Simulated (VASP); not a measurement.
# Rh in VASP: a series of runs

Aim: see how the results for Rh move with the level of theory and the settings. Levels: HF, optB88-vdW. Tasks: single point.

All numbers are computed with VASP 6.6.1; they aren't measurements. Logs are shortened: lines on timing, memory, paths and dates and some standing lists are left out, and cuts for length are marked.

**1. The cell of the first run**

It takes space group Fm-3m (No. 225, cubic). Conventional cell: a = 3.796 Å, b = 3.796 Å, c = 3.796 Å, α = 90.00°, β = 90.00°, γ = 90.00°. Rh (site symmetry m-3m) has 12 Rh at 2.68 Å within 3.5 Å.

**2. Single point, HF**

POSCAR reads:

```
Rh
1.0
    0.0000000000      1.8978500000      1.8978500000
    1.8978500000      0.0000000000      1.8978500000
    1.8978500000      1.8978500000      0.0000000000
Rh
1
Direct
    0.0000000000      0.0000000000      0.0000000000
```

INCAR.step1 reads:

```
SYSTEM = Rh
PREC = Accurate ; ENCUT = 450
EDIFF = 1E-5 ; ISMEAR = -1
SIGMA = 0.05 ; LREAL = .FALSE.
LASPH = .TRUE. ; NELM = 300
ALGO = All ; ISIF = 2
LWAVE = .TRUE. ; LCHARG = .FALSE.
GGA = PE ; NBANDS = 14
GGA_COMPAT = .FALSE. ; ISEARCH = 1
KPAR = 4
```

INCAR.step2 reads:

```
SYSTEM = Rh
PREC = Accurate ; ENCUT = 450
EDIFF = 1E-6 ; ISMEAR = -1
SIGMA = 0.05 ; LREAL = .FALSE.
LASPH = .TRUE. ; NELM = 300
ALGO = All ; ISIF = 2
LWAVE = .FALSE. ; LCHARG = .FALSE.
GGA = PE ; LHFCALC = .TRUE.
AEXX = 1.0 ; ALDAC = 0.0
AGGAC = 0.0 ; PRECFOCK = Normal
ISTART = 1 ; NBANDS = 14
GGA_COMPAT = .FALSE. ; ISEARCH = 1
KPAR = 4
```

KPOINTS reads:

```
Automatic mesh
0
G
  6 6 6
  0 0 0
```

Potentials or basis: VASP PAW PBE potentials, release 64 (Rh_pv).

Launch:

```console
$ cat potpaw_PBE.64/Rh_pv/POTCAR > POTCAR
$ cp INCAR.step1 INCAR
$ mpirun -np 4 vasp_std > vasp.out
$ cp INCAR.step2 INCAR
$ mpirun -np 4 vasp_std > vasp.out
```

OUTCAR:

```text
SYSTEM = Rh
   PREC = Accurate
   ENCUT = 450
   EDIFF = 1E-6
   ISMEAR = -1
   LREAL = .FALSE.
   LASPH = .TRUE.
   NELM = 300
   ISIF = 2
   GGA = PE
   LHFCALC = .TRUE.
   AEXX = 1.0
   PRECFOCK = Normal
   ISTART = 1

 ion  position               nearest neighbor table
   1  0.000  0.000  0.000-

  LATTYP: Found a face centered cubic cell.
 ALAT       =     3.7957000000

  Lattice vectors:

 A1 = (   0.0000000000,   1.8978500000,   1.8978500000)
 A2 = (   1.8978500000,   0.0000000000,   1.8978500000)
 A3 = (   1.8978500000,   1.8978500000,   0.0000000000)

Analysis of symmetry for initial positions (statically):
=====================================================================
 Subroutine PRICEL returns:
 Original cell was already a primitive cell.

 Routine SETGRP: Setting up the symmetry group for a
 face centered cubic supercell.

 Subroutine GETGRP returns: Found 48 space group operations
 (whereof 48 operations were pure point group operations)
 out of a pool of 48 trial point group operations.

The static configuration has the point symmetry O_h .

Analysis of symmetry for dynamics (positions and initial velocities):
=====================================================================
 Subroutine PRICEL returns:
 Original cell was already a primitive cell.

 Routine SETGRP: Setting up the symmetry group for a
 face centered cubic supercell.

 Subroutine GETGRP returns: Found 48 space group operations
 (whereof 48 operations were pure point group operations)
 out of a pool of 48 trial point group operations.

The dynamic configuration has the point symmetry O_h .

 Subroutine INISYM returns: Found 48 space group operations
 (whereof 48 operations are pure point group operations),
 and found     1 'primitive' translations

----------------------------------------------------------------------------------------

                                     Primitive cell

  volume of cell :      13.6715

  direct lattice vectors                    reciprocal lattice vectors
     0.000000000  1.897850000  1.897850000    -0.263456016  0.263456016  0.263456016
     1.897850000  0.000000000  1.897850000     0.263456016 -0.263456016  0.263456016
     1.897850000  1.897850000  0.000000000     0.263456016  0.263456016 -0.263456016

  length of vectors
     2.683965209  2.683965209  2.683965209     0.456319205  0.456319205  0.456319205

  position of ions in fractional coordinates (direct lattice)
     0.000000000  0.000000000  0.000000000

  ion indices of the primitive-cell ions
   primitive index   ion index
                 1           1

----------------------------------------------------------------------------------------

 KPOINTS: Automatic mesh

Automatic generation of k-mesh.
 Grid dimensions read from file:
 generate k-points for:    6    6    6

 Generating k-lattice:

  Cartesian coordinates                     Fractional coordinates (reciprocal lattice)
    -0.043909336  0.043909336  0.043909336     0.166666667  0.000000000  0.000000000
     0.043909336 -0.043909336  0.043909336     0.000000000  0.166666667  0.000000000
     0.043909336  0.043909336 -0.043909336     0.000000000  0.000000000  0.166666667

  Length of vectors
     0.076053201  0.076053201  0.076053201

  Shift w.r.t. Gamma in fractional coordinates (k-lattice)
     0.000000000  0.000000000  0.000000000

 Subroutine IBZKPT returns following result:
 ===========================================

 Found     16 irreducible k-points:

 Following reciprocal coordinates:
            Coordinates               Weight
  0.000000  0.000000  0.000000      1.000000
  0.166667  0.000000  0.000000      8.000000
  0.333333  0.000000  0.000000      8.000000
  0.500000  0.000000  0.000000      4.000000
  0.166667  0.166667  0.000000      6.000000
  0.333333  0.166667  0.000000     24.000000
[... 8 lines left out ...]
 -0.333333  0.333333  0.166667     24.000000
 -0.333333  0.500000  0.166667     12.000000
   k-points           NKPTS =     16   k-points in BZ     NKDIM =    216   number of bands    NBANDS=     14
   number of dos      NEDOS =    301   number of ions     NIONS =      1
   total plane-waves  NPLWV =   8000
   dimension x,y,z NGX =    20 NGY =   20 NGZ =   20
   dimension x,y,z NGXF=    40 NGYF=   40 NGZF=   40
   ions per type =               1
   NGX,Y,Z   is equivalent  to a cutoff of  12.39, 12.39, 12.39 a.u.
   NGXF,Y,Z  is equivalent  to a cutoff of  24.78, 24.78, 24.78 a.u.
 SYSTEM =  Rh
   PREC   = accura    normal or accurate (medium, high low for compatibility)
   ISTART =      1    job   : 0-new  1-cont  2-samecut
   ICHARG =      0    charge: 1-file 2-atom 10-const
   ISPIN  =      1    spin polarized calculation?
   LNONCOLLINEAR =      F non collinear calculations
   LSORBIT =      F    spin-orbit coupling
   LASPH  =      T    aspherical Exc in radial PAW
   ENCUT  =  450.0 eV  33.07 Ry    5.75 a.u.   4.64  4.64  4.64*2*pi/ulx,y,z
   NELM   =    300;   NELMIN=  2; NELMDL=  0     # of ELM steps
   EDIFF  = 0.1E-05   stopping-criterion for ELM
   LREAL  =      F    real-space projection
   EDIFFG = 0.1E-04   stopping-criterion for IOM
   NSW    =      0    number of steps for IOM
   IBRION =     -1    ionic relax: 0-MD 1-quasi-New 2-CG
   NFREE  =      0    steps in history (QN), initial steepest desc. (CG)
   ISIF   =      2    stress and relaxation
   ISYM   =      3    0-nonsym 1-usesym 2-fastsym
   POTIM  = 0.5000    time-step for ionic-motion
   TEBEG  =    0.0;   TEEND  =   0.0 temperature during run
   PSTRESS=    0.0 pullay stress
   NELECT =      15.0000    total number of electrons
   NUPDOWN=      -1.0000    fix difference up-down
   EMIN   =  10.00;   EMAX   =-10.00  energy-range for DOS
   EFERMI =   0.00;   METHOD = LEGACY
   ISMEAR =    -1;   SIGMA  =   0.05  broadening in eV -4-tet -1-fermi 0-gaus
   EFERMI_NEDOS =   21; number of points for ismear=-14 and -15
   IALGO  =     58    algorithm
   IMIX   =      4    mixing-type and parameters
     AMIX     =   0.40;   BMIX     =  1.00
     AMIX_MAG =   1.60;   BMIX_MAG =  1.00
  volume/ion in A,a.u.               =      13.67        92.26
  Fermi-wavevector in a.u.,A,eV,Ry     =   1.688496  3.190795 38.790465  2.851019
  Thomas-Fermi vector in A             =   2.770792
   LORBIT       =      0    0 simple, 1 ext, 2 COOP (PROOUT), +10 PAW based schemes
   GGA     = PE    functional components
   LHFCALC =     T    Hartree Fock is set to
   PRECFOCK=normal    Normal, Fast or Accurate (Low or Medium for compatibility)
   ENCUT4O =  -1.0   cutoff for four orbital integrals eV
   NKREDX  =     1    reduce k-point grid by
   NKREDY  =     1    reduce k-point grid by
   NKREDZ  =     1    reduce k-point grid by
   AEXX    =    1.0000 exact exchange contribution
   HFSCREEN=    0.0000 screening length (either q_TF or 0.3 A-1)
   HFSCREENC=   0.0000 screening length for correlation (either q_TF or 0.3 A-1)
   ENCUTFOCK=  -1.0 apply spherical cutoff to Coloumb kernel
   IVDW    =     0    specifies the selected vdW correction
   LEPSILON=     F    determine dielectric tensor
   LRPA    =     F    only Hartree local field effects (RPA)
 non-spin polarized calculation
  energy-cutoff  :      450.00
  volume of cell :       13.67
 maximum number of plane-waves:       307
 NGX is ok and might be reduce to    20
   NGX =  9   NGY =  9   NGZ =  9

 number of electron      15.0000007 magnetization

 Free energy of the ion-electron system (eV)
  ---------------------------------------------------
  ext. energy  EPLUGINS =         0.00000000
  ---------------------------------------------------
  free energy    TOTEN  =       -13.29570522 eV

  energy without entropy =      -13.29151889  energy(sigma->0) =      -13.29361206

 E-fermi :  12.4080     XC(G=0):   0.0000

 val. band max:       11.2089871119   @ k =   0.5000   0.3333   0.1667
 cond. band min:      12.5046110024   @ k =   0.3333   0.1667   0.0000
 fundamental gap:      1.2956238905
 Fermi energy:        12.4079597098

 k-point     1 :       0.0000    0.0000    0.0000
  band No.  band energies     occupation
      1     -48.0516      2.00000
      2     -48.0165      2.00000
      3     -47.9818      2.00000
      4      -0.2310      2.00000
      5       5.5090      2.00000
      6       5.7168      2.00000
      7       5.7218      2.00000
      8       5.7344      2.00000
      9       5.9233      2.00000
     10      34.5887      0.00000
     11      41.1262      0.00000
     12      41.1303      0.00000
     13      41.1342      0.00000
     14      46.9543      0.00000

 k-point     2 :       0.1667    0.0000    0.0000
  band No.  band energies     occupation
      1     -48.3595      2.00000
      2     -48.0915      2.00000
      3     -48.0572      2.00000
      4       1.2405      2.00000
      5       5.1145      2.00000
      6       5.1539      2.00000
      7       5.5827      2.00000
      8       7.0204      2.00000
      9       7.1926      2.00000
     10      36.3443      0.00000
     11      37.0023      0.00000
     12      42.9670      0.00000
     13      42.9675      0.00000
     14      48.0707      0.00000

 k-point     3 :       0.3333    0.0000    0.0000
  band No.  band energies     occupation
      1     -49.0131      2.00000
      2     -48.2064      2.00000
      3     -48.1720      2.00000
      4       1.6672      2.00000
      5       4.0727      2.00000
      6       4.1052      2.00000
      7       9.0797      2.00000
      8       9.9823      2.00000
      9      10.2069      2.00000
     10      31.7985      0.00000
     11      35.7877      0.00000
     12      44.1759      0.00000
     13      44.1937      0.00000
     14      48.1198      0.00000

 k-point     4 :       0.5000    0.0000    0.0000
  band No.  band energies     occupation
      1     -49.3229      2.00000
      2     -48.2644      2.00000
      3     -48.2307      2.00000
      4       1.1750      2.00000
      5       3.6003      2.00000
      6       3.6322      2.00000
      7      14.2094      0.00000
      8      14.4581      0.00000
      9      15.5656      0.00000
     10      27.7806      0.00000
     11      34.1176      0.00000
     12      41.3246      0.00000
     13      41.3322      0.00000
     14      54.2675      0.00000

 k-point     5 :       0.1667    0.1667    0.0000
  band No.  band energies     occupation
      1     -48.3545      2.00000
      2     -48.1762      2.00000
      3     -48.1265      2.00000
      4       1.5975      2.00000
      5       4.2953      2.00000
      6       5.2209      2.00000
      7       6.3687      2.00000
      8       7.2622      2.00000
      9       7.7711      2.00000
     10      37.2353      0.00000
     11      38.5241      0.00000
[... 140 lines left out ...]
 k-point    14 :       0.5000    0.3333    0.1667
  band No.  band energies     occupation
      1     -49.0092      2.00000
      2     -48.5801      2.00000
      3     -48.3453      2.00000
      4       1.7272      2.00000
      5       3.3762      2.00000
      6       4.8786      2.00000
      7       7.0058      2.00000
      8      11.2090      2.00000
      9      19.6841      0.00000
     10      32.5613      0.00000
     11      33.7354      0.00000
     12      36.4304      0.00000
     13      43.9061      0.00000
     14      45.4950      0.00000

 k-point    15 :      -0.3333    0.3333    0.1667
  band No.  band energies     occupation
      1     -49.0433      2.00000
      2     -48.7328      2.00000
      3     -48.4225      2.00000
      4       1.5832      2.00000
      5       3.6274      2.00000
      6       5.5979      2.00000
      7       5.7345      2.00000
      8      15.2782      0.00000
      9      24.7902      0.00000
     10      27.3119      0.00000
     11      34.0046      0.00000
     12      34.0755      0.00000
     13      42.8919      0.00000
     14      52.4412      0.00000

 k-point    16 :      -0.3333    0.5000    0.1667
  band No.  band energies     occupation
      1     -49.0816      2.00000
      2     -48.7149      2.00000
      3     -48.5358      2.00000
      4       0.4599      2.00000
      5       2.7280      2.00000
      6       6.4528      2.00000
      7       7.5537      2.00000
      8      16.5974      0.00000
      9      25.2264      0.00000
     10      30.3992      0.00000
     11      30.5000      0.00000
     12      31.3819      0.00000
     13      45.0930      0.00000
     14      48.4100      0.00000

------------------------ aborting loop because EDIFF is reached ----------------------------------------

  FORCE on cell =-STRESS in cart. coord.  units (eV):
  Direction    XX          YY          ZZ          XY          YZ          ZX
  --------------------------------------------------------------------------------------
  -------------------------------------------------------------------------------------
  Total        0.4518629      0.4518629      0.4518629     -0.0000000      0.0000000     -0.0000000
  in kB       52.9543463     52.9543463     52.9543463     -0.0000000      0.0000000     -0.0000000
  external PRESSURE =      52.9543463 kB  Pullay stress =       0.0000000 kB

 VOLUME and BASIS-vectors are now :
 -----------------------------------------------------------------------------
  energy-cutoff  :      450.00
  volume of cell :       13.67
      direct lattice vectors                 reciprocal lattice vectors
     0.000000000  1.897850000  1.897850000    -0.263456016  0.263456016  0.263456016
     1.897850000  0.000000000  1.897850000     0.263456016 -0.263456016  0.263456016
     1.897850000  1.897850000  0.000000000     0.263456016  0.263456016 -0.263456016

 POSITION                                       TOTAL-FORCE (eV/Angst)
 -----------------------------------------------------------------------------------
      0.00000      0.00000      0.00000         0.000000      0.000000      0.000000
 -----------------------------------------------------------------------------------
    total drift:                                0.000008      0.000009      0.000108

  FREE ENERGIE OF THE ION-ELECTRON SYSTEM (eV)
  ---------------------------------------------------
  free  energy   TOTEN  =       -13.2957052247 eV

  energy  without entropy=      -13.2915188896  energy(sigma->0) =      -13.29361206
```

It took 58 min on 4 MPI ranks of Intel Xeon Platinum 8259CL at 2.50GHz (Skylake/Cascade Lake), shared host; peak memory 0.12 GiB.

What came out:

- Free energy: -13.2957 eV
- Pressure: 5.3 GPa
- Band gap on the k mesh: zero (an odd number of electrons rules out a gap without spin polarisation)

Caveat: the k points lie up to 0.48 Å⁻¹ apart, too coarse for converged energies and pressures of a metal; the PAW data sets were made with another functional, which shifts forces and pressure a little.

**3. Single point, optB88-vdW (cell strained by +1.0% along z)**

INCAR reads:

```
GGA = BO ; LUSE_VDW = T
AGGAC = 0.0 ; PARAM1 = 0.1833333333
PARAM2 = 0.22 ; ISMEAR = 2
SIGMA = 0.05 ; LWAVE = F
LCHARG = F ; ISIF = 2
PREC = Accurate ; LASPH = T
LREAL = F ; ALGO = Normal
EDIFF = 1E-8 ; NELM = 120
GGA_COMPAT = F ; ENCUT = 610
NBANDS = 26
```

KPOINTS reads:

```
Automatic mesh
0
Gamma
  28 28 28
  0 0 0
```

POSCAR reads:

```
Rh
1.0
    0.0000000000      1.8978500000      1.9168285000
    1.8978500000      0.0000000000      1.9168285000
    1.8978500000      1.8978500000      0.0000000000
Rh
1
Direct
    0.0000000000      0.0000000000      0.0000000000
```

Potentials or basis: VASP PAW PBE potentials, release 64 (Rh_pv).

Launch:

```console
$ cat potpaw_PBE.64/Rh_pv/POTCAR > POTCAR
$ mpirun -np 1 vasp_std > vasp.out
```

Wall time 8 min (1 thread of Intel Xeon Platinum 8259CL at 2.50GHz (Skylake/Cascade Lake), shared host); peak memory 0.73 GiB.

It converged, with:

```
Free energy : -3.8571 eV
Pressure    : 4.6 GPa
```

Stress tensor (GPa, compression positive):
```
5.34 0.00 0.00
0.00 5.34 0.00
0.00 0.00 3.03
```

Levels at points of the mesh, in eV from the Fermi level:
| k point | band 5 | band 6 | band 7 | band 8 | band 9 | band 10 | band 11 | band 12 |
| --- | --- | --- | --- | --- | --- | --- | --- | --- |
| (0.00, 0.00, 0.00) | -3.13 | -3.02 | -3.02 | -1.07 | -0.94 | 16.22 | 20.40 | 21.34 |
| (0.50, 0.00, 0.00) | -3.19 | -3.08 | 0.53 | 0.59 | 0.90 | 8.58 | 15.73 | 20.41 |
| (0.50, 0.50, 0.00) | -5.87 | 0.53 | 0.97 | 0.97 | 3.25 | 12.06 | 13.47 | 13.47 |

Caveat: the cell differs from its parent crystal (cell strained by +1.0% along z); the cell stands under pressure; the PAW data sets were made with another functional, which shifts forces and pressure a little.

The gap in the log of VASP goes by the Fermi energy; the results here count the filled bands.